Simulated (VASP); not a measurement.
# NbP (I4_1md) in VASP: notebook, part 2 of 2

VASP 6.6.1. Earlier steps stand in the parts before.

## Step 3: Single point, PBEsol

INCAR

```
PREC = Accurate ; ENCUT = 520
EDIFF = 1E-7 ; ISMEAR = 0
SIGMA = 0.1 ; LREAL = False
LASPH = True ; NELM = 100
ALGO = Normal ; ISIF = 2
LWAVE = False ; LCHARG = False
GGA = PS ; NBANDS = 26
```

KPOINTS

```
regular mesh
0
Gamma
  18 18 18
```

POSCAR

```
NbP
1.0
   -1.6602220300      1.6602220300      5.6441589403
    1.6602220300     -1.6602220300      5.6441589403
    1.6602220300      1.6602220300     -5.6441589403
Nb P
2 2
Direct
    0.7501866173      0.7501866173      0.0000000000
    0.5001866173      1.0001866173      0.5000000000
    0.3324419577      0.3324419577      0.0000000000
    0.0824419577      0.5824419577      0.5000000000
```

Potentials or basis: VASP PAW PBE potentials, release 64 (Nb_sv, P).

Started as:

```sh
$ cat potpaw_PBE.64/Nb_sv/POTCAR potpaw_PBE.64/P/POTCAR > POTCAR
$ mpirun -np 1 vasp_std > vasp.out
```

OUTCAR:

```text
PREC = Accurate
   ENCUT = 520
   EDIFF = 1E-7
   ISMEAR = 0
   LREAL = False
   LASPH = True
   NELM = 100
   ISIF = 2
   GGA = PS

 ion  position               nearest neighbor table
   1  0.750  0.750  0.000-   4 2.52   4 2.52   3 2.52   3 2.52   3 2.52   3 2.52
   2  0.500  0.000  0.500-   3 2.52   3 2.52   4 2.52   4 2.52   4 2.52   4 2.52
   3  0.332  0.332  0.000-   2 2.52   2 2.52   1 2.52   1 2.52   1 2.52   1 2.52
   4  0.082  0.582  0.500-   1 2.52   1 2.52   2 2.52   2 2.52   2 2.52   2 2.52

  LATTYP: Found a body centered tetragonal cell.
 ALAT       =     3.3204440600
 C/A-ratio  =     3.3996410349

  Lattice vectors:

 A1 = (  -1.6602220300,   1.6602220300,   5.6441589403)
 A2 = (   1.6602220300,  -1.6602220300,   5.6441589403)
 A3 = (   1.6602220300,   1.6602220300,  -5.6441589403)

Analysis of symmetry for initial positions (statically):
=====================================================================
 Subroutine PRICEL returns:
 Original cell was already a primitive cell.

 Routine SETGRP: Setting up the symmetry group for a
 body centered tetragonal supercell.

 Subroutine GETGRP returns: Found  8 space group operations
 (whereof  4 operations were pure point group operations)
 out of a pool of 16 trial point group operations.

The static configuration has the point symmetry C_2v.
 The point group associated with its full space group is C_4v.

Analysis of symmetry for dynamics (positions and initial velocities):
=====================================================================
 Subroutine PRICEL returns:
 Original cell was already a primitive cell.

 Routine SETGRP: Setting up the symmetry group for a
 body centered tetragonal supercell.

 Subroutine GETGRP returns: Found  8 space group operations
 (whereof  4 operations were pure point group operations)
 out of a pool of 16 trial point group operations.

[... 122 lines left out ...]
   IALGO  =     38    algorithm
   IMIX   =      4    mixing-type and parameters
     AMIX     =   0.40;   BMIX     =  1.00
     AMIX_MAG =   1.60;   BMIX_MAG =  1.00
  volume/ion in A,a.u.               =      15.56       104.99
  Fermi-wavevector in a.u.,A,eV,Ry     =   1.364097  2.577769 25.317172  1.860760
  Thomas-Fermi vector in A             =   2.490442
   LORBIT       =      0    0 simple, 1 ext, 2 COOP (PROOUT), +10 PAW based schemes
   GGA     = PS    functional components
   LHFCALC =     F    Hartree Fock is set to
   AEXX    =    0.0000 exact exchange contribution
   IVDW    =     0    specifies the selected vdW correction
   LEPSILON=     F    determine dielectric tensor
   LRPA    =     F    only Hartree local field effects (RPA)
 non-spin polarized calculation
 Gauss-broadening in eV      SIGMA  =   0.10
  energy-cutoff  :      520.00
  volume of cell :       62.23
 maximum number of plane-waves:      1708
 NGX is ok and might be reduce to    48

 number of electron      36.0000001 magnetization

 Free energy of the ion-electron system (eV)
  ---------------------------------------------------
  ext. energy  EPLUGINS =         0.00000000
  ---------------------------------------------------
  free energy    TOTEN  =       -37.84125987 eV

  energy without entropy =      -37.83916611  energy(sigma->0) =      -37.84021299

 E-fermi :  10.9191     XC(G=0): -12.2685

 val. band max:       10.9157228993   @ k =  -0.0556   0.5000   0.0556
 cond. band min:      10.9295924740   @ k =  -0.2222   0.2778   0.2222
 fundamental gap:      0.0138695747
 Fermi energy:        10.9190685904

 k-point     1 :       0.0000    0.0000    0.0000
  band No.  band energies     occupation
      1     -43.8192      2.00000
      2     -43.7734      2.00000
      3     -20.1636      2.00000
      4     -19.9254      2.00000
      5     -19.9254      2.00000
      6     -19.7699      2.00000
[... 685 lines left out ...]
     25      15.9219      0.00000
     26      16.7082      0.00000

 [... further k-points ...]

------------------------ aborting loop because EDIFF is reached ----------------------------------------

  FORCE on cell =-STRESS in cart. coord.  units (eV):
  Direction    XX          YY          ZZ          XY          YZ          ZX
  --------------------------------------------------------------------------------------
  -------------------------------------------------------------------------------------
  Total       -0.0925247     -0.0925247     -0.0878383      0.0000000      0.0000000      0.0000000
  in kB       -2.3821913     -2.3821913     -2.2615325      0.0000000      0.0000000      0.0000000
  external PRESSURE =      -2.3419717 kB  Pullay stress =       0.0000000 kB

 VOLUME and BASIS-vectors are now :
 -----------------------------------------------------------------------------
  energy-cutoff  :      520.00
  volume of cell :       62.23
      direct lattice vectors                 reciprocal lattice vectors
    -1.660222030  1.660222030  5.644158940     0.000000000  0.301164538  0.088587158
     1.660222030 -1.660222030  5.644158940     0.301164538  0.000000000  0.088587158
     1.660222030  1.660222030 -5.644158940     0.301164538  0.301164538  0.000000000

 POSITION                                       TOTAL-FORCE (eV/Angst)
 -----------------------------------------------------------------------------------
      0.00000      0.00000      8.46835        -0.000000      0.000000     -0.000850
      0.00000      1.66022      0.00211         0.000000     -0.000000     -0.000850
      0.00000      0.00000      3.75271        -0.000000      0.000000      0.000850
      1.66022      0.00000      0.93063         0.000000     -0.000000      0.000850
 -----------------------------------------------------------------------------------
    total drift:                                0.000000      0.000000     -0.000093

  FREE ENERGIE OF THE ION-ELECTRON SYSTEM (eV)
  ---------------------------------------------------
  free  energy   TOTEN  =       -37.8412598658 eV

  energy  without entropy=      -37.8391661117  energy(sigma->0) =      -37.84021299
```

OSZICAR:

```text
N       E                     dE             d eps       ncg     rms          rms(c)
DAV:   1     0.351576679589E+03    0.35158E+03   -0.19158E+04 24960   0.139E+03
DAV:   2    -0.100451502578E+02   -0.36162E+03   -0.35123E+03 29568   0.510E+02
DAV:   3    -0.385413107693E+02   -0.28496E+02   -0.27997E+02 46688   0.107E+02
DAV:   4    -0.400818003677E+02   -0.15405E+01   -0.15327E+01 36648   0.205E+01
DAV:   5    -0.401537861745E+02   -0.71986E-01   -0.71923E-01 44246   0.486E+00    0.135E+01
DAV:   6    -0.378554964767E+02    0.22983E+01   -0.77883E+00 38392   0.197E+01    0.485E+00
DAV:   7    -0.378502286056E+02    0.52679E-02   -0.63096E-01 38740   0.426E+00    0.299E+00
DAV:   8    -0.378409042159E+02    0.93244E-02   -0.80831E-02 37144   0.185E+00    0.456E-01
DAV:   9    -0.378410796296E+02   -0.17541E-03   -0.71360E-03 41082   0.515E-01    0.319E-01
DAV:  10    -0.378412879189E+02   -0.20829E-03   -0.19198E-03 29856   0.410E-01    0.597E-02
DAV:  11    -0.378412639084E+02    0.24010E-04   -0.11979E-04 38166   0.955E-02    0.224E-02
DAV:  12    -0.378412603804E+02    0.35280E-05   -0.88606E-06 38448   0.313E-02    0.709E-03
DAV:  13    -0.378412600884E+02    0.29195E-06   -0.72567E-07 36118   0.901E-03    0.210E-03
DAV:  14    -0.378412598327E+02    0.25572E-06   -0.10641E-07 20210   0.342E-03    0.705E-04
DAV:  15    -0.378412598658E+02   -0.33090E-07   -0.22940E-08 16686   0.202E-03
   1 F= -.37841260E+02 E0= -.37840213E+02  d E =-.209375E-02
```

It took 40 min on 1 thread of Intel Xeon Platinum 8488C (Sapphire Rapids), shared host; peak memory 0.81 GiB.

What came out:

```
Free energy            : -37.8413 eV
Pressure               : -0.2 GPa
Band gap on the k mesh : zero (bands 18 and 19 overlap by 0.09 eV)
```

Caveat: the PAW data sets were made with another functional, which shifts forces and pressure a little.
